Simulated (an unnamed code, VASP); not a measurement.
**SiO2: VASP beside the unnamed code**

```
CELL_PARAMETERS angstrom
4.18514 0.00000 0.00000
0.00000 4.18514 0.00000
0.00000 0.00000 2.66887
ATOMIC_POSITIONS crystal
Si 0.00000 0.00000 0.00000
Si 0.50000 0.50000 0.50000
O 0.30610 0.30610 0.00000
O 0.69390 0.69390 0.00000
O 0.80610 0.19390 0.50000
O 0.19390 0.80610 0.50000
```

Alike in both runs: task single point; functional r2SCAN; k mesh 8 × 8 × 11; occupations fermi-dirac, width 0.08 eV; no spin polarisation.

|  | VASP | unnamed code |
| --- | --- | --- |
| version | VASP 6.6.1 | unnamed code |
| potentials or method | VASP PAW PBE potentials, release 64 (Si, O) | PAW with other files of the unnamed code's library (level accurate), scalar-relativistic |
| plane-wave cutoff (eV) | 520 | 900 |
| valence electrons in the cell | 32 | 32 |

The unnamed code gave:

| Quantity | Value |
| --- | --- |
| gap on the k mesh at the Fermi level (eV) | 6.51 |
| pressure (GPa) | 0.0 |
| traceless stress, the component that is largest in VASP (GPa) | 0.01 |
| rms of the force components (eV/Å) | 0.009 |

Question: Which values does VASP return?

Answer: gap on the k mesh at the Fermi level (eV): 6.51; pressure (GPa): 0.4; traceless stress, the component that is largest in VASP (GPa): 0.59; rms of the force components (eV/Å): 0.010.

VASP's potentials were made for PBE, not for r2SCAN. Atom by atom the forces differ by 0.018 eV/Å (rms over components). The unnamed code's warnings: written density without core change.

Time and hardware:

- unnamed code: 26 s of wall time on 2 threads of an Intel Xeon at 2.7 GHz, started by `dft run input.yaml --threads 2 --pin off --max-ram 5120MiB --backend cpu --events-out ev --progress --plain --runs-dir out`.

Each time is that of a single run on a shared host, so it is rough. A run may also have computed things that aren't shown. The unnamed code was a development build.
